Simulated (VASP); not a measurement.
# TiC (Fm-3m) in VASP: single point with r2SCAN

Aim: the single point of TiC with r2SCAN.

All numbers are computed with VASP 6.6.1; they aren't measurements. Logs are shortened: lines on timing, memory, paths and dates and some standing lists are left out, and cuts for length are marked.

## 1. The cell of the first run

It takes space group Fm-3m (No. 225, cubic). The conventional cell has a = 4.319 Å, b = 4.319 Å, c = 4.319 Å, α = 90.00°, β = 90.00°, γ = 90.00°. Within 2.9 Å of Ti (site symmetry m-3m) lie 6 C at 2.16 Å. Within 2.9 Å of C (site symmetry m-3m) lie 6 Ti at 2.16 Å.

## 2. Single point, r2SCAN

POSCAR

```
TiC
1.0
    0.0000000000      2.1593000000      2.1593000000
    2.1593000000      0.0000000000      2.1593000000
    2.1593000000      2.1593000000      0.0000000000
Ti C
1 1
Direct
    0.0000000000      0.0000000000      0.0000000000
    0.5000000000      0.5000000000      0.5000000000
```

INCAR.step1

```
SYSTEM = TiC
PREC = Accurate
ENCUT = 660
ISMEAR = 1
SIGMA = 0.1
LREAL = .False.
LASPH = .True.
NELM = 120
NBANDS = 15
GGA = PE
ALGO = Normal
EDIFF = 1E-5
LWAVE = .True.
LCHARG = .False.
GGA_COMPAT = .False.
```

INCAR.step2

```
SYSTEM = TiC
PREC = Accurate
ENCUT = 660
EDIFF = 1E-6
ISMEAR = 1
SIGMA = 0.1
LREAL = .False.
LASPH = .True.
NELM = 120
ALGO = Normal
ISIF = 2
LWAVE = .False.
LCHARG = .False.
METAGGA = R2SCAN
LMIXTAU = .True.
NBANDS = 15
ISTART = 1
GGA_COMPAT = .False.
```

KPOINTS

```
Automatic mesh
0
Gamma
  11 11 11
  0 0 0
```

Potentials or basis: VASP PAW PBE potentials, release 64 (Ti_sv, C).

Command:

```bash
> cat potpaw_PBE.64/Ti_sv/POTCAR potpaw_PBE.64/C/POTCAR > POTCAR
> cp INCAR.step1 INCAR
> mpirun -np 1 vasp_std > vasp.out
> cp INCAR.step2 INCAR
> mpirun -np 1 vasp_std > vasp.out
```

OUTCAR:

```text
SYSTEM = TiC
   PREC = Accurate
   ENCUT = 660
   EDIFF = 1E-6
   ISMEAR = 1
   LREAL = .False.
   LASPH = .True.
   NELM = 120
   ISIF = 2
   METAGGA = R2SCAN
   ISTART = 1

 ion  position               nearest neighbor table
   1  0.000  0.000  0.000-   2 2.16   2 2.16   2 2.16   2 2.16   2 2.16   2 2.16
   2  0.500  0.500  0.500-   1 2.16   1 2.16   1 2.16   1 2.16   1 2.16   1 2.16

  LATTYP: Found a face centered cubic cell.
 ALAT       =     4.3186000000

  Lattice vectors:

 A1 = (   0.0000000000,   2.1593000000,   2.1593000000)
 A2 = (   2.1593000000,   0.0000000000,   2.1593000000)
 A3 = (   2.1593000000,   2.1593000000,   0.0000000000)

Analysis of symmetry for initial positions (statically):
=====================================================================
 Subroutine PRICEL returns:
 Original cell was already a primitive cell.

 Routine SETGRP: Setting up the symmetry group for a
 face centered cubic supercell.

 Subroutine GETGRP returns: Found 48 space group operations
 (whereof 48 operations were pure point group operations)
 out of a pool of 48 trial point group operations.

The static configuration has the point symmetry O_h .

Analysis of symmetry for dynamics (positions and initial velocities):
=====================================================================
 Subroutine PRICEL returns:
 Original cell was already a primitive cell.

 Routine SETGRP: Setting up the symmetry group for a
 face centered cubic supercell.

 Subroutine GETGRP returns: Found 48 space group operations
 (whereof 48 operations were pure point group operations)
 out of a pool of 48 trial point group operations.

The dynamic configuration has the point symmetry O_h .

 Subroutine INISYM returns: Found 48 space group operations
 (whereof 48 operations are pure point group operations),
 and found     1 'primitive' translations

----------------------------------------------------------------------------------------

                                     Primitive cell

  volume of cell :      20.1358

  direct lattice vectors                    reciprocal lattice vectors
     0.000000000  2.159300000  2.159300000    -0.231556523  0.231556523  0.231556523
     2.159300000  0.000000000  2.159300000     0.231556523 -0.231556523  0.231556523
     2.159300000  2.159300000  0.000000000     0.231556523  0.231556523 -0.231556523

  length of vectors
     3.053711345  3.053711345  3.053711345     0.401067663  0.401067663  0.401067663

  position of ions in fractional coordinates (direct lattice)
     0.000000000  0.000000000  0.000000000
     0.500000000  0.500000000  0.500000000

  ion indices of the primitive-cell ions
   primitive index   ion index
                 1           1
                 2           2

----------------------------------------------------------------------------------------

 KPOINTS: Automatic mesh

Automatic generation of k-mesh.
 Grid dimensions read from file:
 generate k-points for:   11   11   11

 Generating k-lattice:

  Cartesian coordinates                     Fractional coordinates (reciprocal lattice)
    -0.021050593  0.021050593  0.021050593     0.090909091  0.000000000  0.000000000
     0.021050593 -0.021050593  0.021050593     0.000000000  0.090909091  0.000000000
     0.021050593  0.021050593 -0.021050593     0.000000000  0.000000000  0.090909091

  Length of vectors
     0.036460697  0.036460697  0.036460697

  Shift w.r.t. Gamma in fractional coordinates (k-lattice)
     0.000000000  0.000000000  0.000000000

 Subroutine IBZKPT returns following result:
 ===========================================

 Found     56 irreducible k-points:

 Following reciprocal coordinates:
            Coordinates               Weight
  0.000000  0.000000  0.000000      1.000000
  0.090909  0.000000  0.000000      8.000000
  0.181818  0.000000  0.000000      8.000000
  0.272727  0.000000  0.000000      8.000000
  0.363636  0.000000  0.000000      8.000000
  0.454545  0.000000  0.000000      8.000000
[... 16 lines left out ...]
 -0.272727  0.181818  0.000000     24.000000
 -0.181818  0.181818  0.000000     12.000000
 [... further k-points ...]
   k-points           NKPTS =     56   k-points in BZ     NKDIM =     56   number of bands    NBANDS=     15
   number of dos      NEDOS =    301   number of ions     NIONS =      2
   total plane-waves  NPLWV =  21952
   dimension x,y,z NGX =    28 NGY =   28 NGZ =   28
   dimension x,y,z NGXF=    56 NGYF=   56 NGZF=   56
   ions per type =               1   1
   NGX,Y,Z   is equivalent  to a cutoff of  15.24, 15.24, 15.24 a.u.
   NGXF,Y,Z  is equivalent  to a cutoff of  30.49, 30.49, 30.49 a.u.
 SYSTEM =  TiC
   PREC   = accura    normal or accurate (medium, high low for compatibility)
   ISTART =      1    job   : 0-new  1-cont  2-samecut
   ICHARG =      0    charge: 1-file 2-atom 10-const
   ISPIN  =      1    spin polarized calculation?
   LNONCOLLINEAR =      F non collinear calculations
   LSORBIT =      F    spin-orbit coupling
   LASPH  =      T    aspherical Exc in radial PAW
   ENCUT  =  660.0 eV  48.51 Ry    6.96 a.u.   6.40  6.40  6.40*2*pi/ulx,y,z
   NELM   =    120;   NELMIN=  2; NELMDL=  0     # of ELM steps
   EDIFF  = 0.1E-05   stopping-criterion for ELM
   LREAL  =      F    real-space projection
   EDIFFG = 0.1E-04   stopping-criterion for IOM
   NSW    =      0    number of steps for IOM
   IBRION =     -1    ionic relax: 0-MD 1-quasi-New 2-CG
   NFREE  =      0    steps in history (QN), initial steepest desc. (CG)
   ISIF   =      2    stress and relaxation
   ISYM   =      2    0-nonsym 1-usesym 2-fastsym
   POTIM  = 0.5000    time-step for ionic-motion
   TEBEG  =    0.0;   TEEND  =   0.0 temperature during run
   PSTRESS=    0.0 pullay stress
   NELECT =      16.0000    total number of electrons
   NUPDOWN=      -1.0000    fix difference up-down
   EMIN   =  10.00;   EMAX   =-10.00  energy-range for DOS
   EFERMI =   0.00;   METHOD = LEGACY
   ISMEAR =     1;   SIGMA  =   0.10  broadening in eV -4-tet -1-fermi 0-gaus
   EFERMI_NEDOS =   21; number of points for ismear=-14 and -15
   IALGO  =     38    algorithm
   IMIX   =      4    mixing-type and parameters
     AMIX     =   0.40;   BMIX     =  1.00
     AMIX_MAG =   1.60;   BMIX_MAG =  1.00
  volume/ion in A,a.u.               =      10.07        67.94
  Fermi-wavevector in a.u.,A,eV,Ry     =   1.516323  2.865436 31.283015  2.299237
  Thomas-Fermi vector in A             =   2.625728
   LORBIT       =      0    0 simple, 1 ext, 2 COOP (PROOUT), +10 PAW based schemes
   METAGGA = R2SCAN    functional components
   LHFCALC =     F    Hartree Fock is set to
   AEXX    =    0.0000 exact exchange contribution
   IVDW    =     0    specifies the selected vdW correction
   LEPSILON=     F    determine dielectric tensor
   LRPA    =     F    only Hartree local field effects (RPA)
 non-spin polarized calculation
 Methfessel and Paxton  Order N= 1 SIGMA  =   0.10
  energy-cutoff  :      660.00
  volume of cell :       20.14
 maximum number of plane-waves:       788
 NGX is ok and might be reduce to    28

 number of electron      16.0000001 magnetization

 Free energy of the ion-electron system (eV)
  ---------------------------------------------------
  ext. energy  EPLUGINS =         0.00000000
  ---------------------------------------------------
  free energy    TOTEN  =       -24.87068215 eV

  energy without entropy =      -24.87078259  energy(sigma->0) =      -24.87071563

 E-fermi :   9.7126     XC(G=0): -13.6399

 val. band max:        9.6350126345   @ k =   0.1818   0.1818   0.0000
 cond. band min:       9.7151242728   @ k =   0.0909   0.0000   0.0000
 fundamental gap:      0.0801116383
 Fermi energy:         9.7125770520

 k-point     1 :       0.0000    0.0000    0.0000
  band No.  band energies     occupation
      1     -49.3547      2.00000
      2     -24.3292      2.00000
      3     -24.3292      2.00000
      4     -24.3292      2.00000
      5      -3.6542      2.00000
      6      10.4631     -0.00000
      7      10.4631     -0.00000
      8      10.4631     -0.00000
      9      11.2695     -0.00000
     10      11.2695     -0.00000
     11      11.2695     -0.00000
     12      11.3327     -0.00000
     13      11.3327     -0.00000
     14      20.9267      0.00000
     15      24.4630      0.00000

 k-point     2 :       0.0909    0.0000    0.0000
  band No.  band energies     occupation
      1     -49.3486      2.00000
      2     -24.3730      2.00000
      3     -24.3331      2.00000
      4     -24.3331      2.00000
      5      -3.4616      2.00000
      6       9.5090      2.01421
      7       9.7151      0.95690
      8       9.7151      0.95677
      9      10.7469     -0.00000
     10      10.7469     -0.00000
     11      11.7839      0.00000
     12      12.8902      0.00000
     13      12.8902      0.00000
     14      21.2700      0.00000
     15      24.4891      0.00000

 k-point     3 :       0.1818    0.0000    0.0000
  band No.  band energies     occupation
      1     -49.3320      2.00000
      2     -24.4890      2.00000
      3     -24.3435      2.00000
      4     -24.3435      2.00000
      5      -2.9087      2.00000
      6       7.9475      2.00000
      7       8.4796      2.00000
      8       8.4796      2.00000
      9      11.1328     -0.00000
     10      11.1328     -0.00000
     11      12.2935      0.00000
     12      14.5445      0.00000
     13      14.5445      0.00000
     14      21.7941      0.00000
     15      24.4414      0.00000

 k-point     4 :       0.2727    0.0000    0.0000
  band No.  band energies     occupation
      1     -49.3101      2.00000
      2     -24.6379      2.00000
      3     -24.3570      2.00000
      4     -24.3570      2.00000
      5      -2.0708      2.00000
      6       6.2827      2.00000
      7       7.4969      2.00000
      8       7.4969      2.00000
      9      11.7140      0.00000
     10      11.7140      0.00000
     11      12.7837      0.00000
     12      16.0943      0.00000
     13      16.0943      0.00000
     14      21.1331      0.00000
     15      25.1643      0.00000
[... 307 lines left out ...]
 k-point    22 :      -0.3636    0.1818    0.0000
  band No.  band energies     occupation
      1     -49.2707      2.00000
      2     -24.7766      2.00000
      3     -24.4938      2.00000
      4     -24.3897      2.00000
      5      -0.5161      2.00000
      6       4.3637      2.00000
      7       6.5352      2.00000
      8       6.6752      2.00000
      9      12.4050      0.00000
     10      12.7266      0.00000
     11      13.7145      0.00000
     12      15.9528      0.00000
     13      17.8309      0.00000
     14      20.6057      0.00000
     15      24.4122      0.00000

 k-point    23 :      -0.2727    0.1818    0.0000
  band No.  band energies     occupation
      1     -49.2841      2.00000
      2     -24.7064      2.00000
      3     -24.4829      2.00000
      4     -24.3670      2.00000
      5      -1.1323      2.00000
      6       5.0925      2.00000
      7       6.8006      2.00000
      8       6.9666      2.00000
      9      11.8482      0.00000
     10      12.7654      0.00000
     11      13.6514      0.00000
     12      14.9919      0.00000
     13      17.9293      0.00000
     14      21.3659      0.00000
     15      23.9561      0.00000

 k-point    24 :      -0.1818    0.1818    0.0000
  band No.  band energies     occupation
      1     -49.3027      2.00000
      2     -24.6200      2.00000
      3     -24.4422      2.00000
      4     -24.3482      2.00000
      5      -1.8831      2.00000
      6       6.1015      2.00000
      7       7.1880      2.00000
      8       7.5772      2.00000
      9      11.3604     -0.00000
     10      12.4316      0.00000
     11      13.4016      0.00000
     12      14.2037      0.00000
     13      17.2294      0.00000
     14      22.2165      0.00000
     15      23.7734      0.00000

 [... further k-points ...]

------------------------ aborting loop because EDIFF is reached ----------------------------------------

  FORCE on cell =-STRESS in cart. coord.  units (eV):
  Direction    XX          YY          ZZ          XY          YZ          ZX
  --------------------------------------------------------------------------------------
  -------------------------------------------------------------------------------------
  Total        0.3043570      0.3043570      0.3043570      0.0000000      0.0000000      0.0000000
  in kB       24.2172530     24.2172530     24.2172530      0.0000000      0.0000000      0.0000000
  external PRESSURE =      24.2172530 kB  Pullay stress =       0.0000000 kB

 VOLUME and BASIS-vectors are now :
 -----------------------------------------------------------------------------
  energy-cutoff  :      660.00
  volume of cell :       20.14
      direct lattice vectors                 reciprocal lattice vectors
     0.000000000  2.159300000  2.159300000    -0.231556523  0.231556523  0.231556523
     2.159300000  0.000000000  2.159300000     0.231556523 -0.231556523  0.231556523
     2.159300000  2.159300000  0.000000000     0.231556523  0.231556523 -0.231556523

 POSITION                                       TOTAL-FORCE (eV/Angst)
 -----------------------------------------------------------------------------------
      0.00000      0.00000      0.00000        -0.000000     -0.000000     -0.000000
      2.15930      2.15930      2.15930         0.000000      0.000000      0.000000
 -----------------------------------------------------------------------------------
    total drift:                               -0.000000      0.000000      0.000000

  FREE ENERGIE OF THE ION-ELECTRON SYSTEM (eV)
  ---------------------------------------------------
  free  energy   TOTEN  =       -24.8706821498 eV

  energy  without entropy=      -24.8707825879  energy(sigma->0) =      -24.87071563
```

It took 2.1 min on 1 thread of AMD EPYC (Zen 3), shared host; peak memory 0.15 GiB.

What came out:

| Property | Result |
| --- | --- |
| Free energy | -24.8707 eV |
| Pressure | 2.4 GPa |
| Band gap on the k mesh | zero (bands 8 and 9 overlap by 1.34 eV) |

Caveat: the PAW data sets were made with another functional, which shifts forces and pressure a little.

The gap in the log of VASP goes by the Fermi energy; the results here count the filled bands.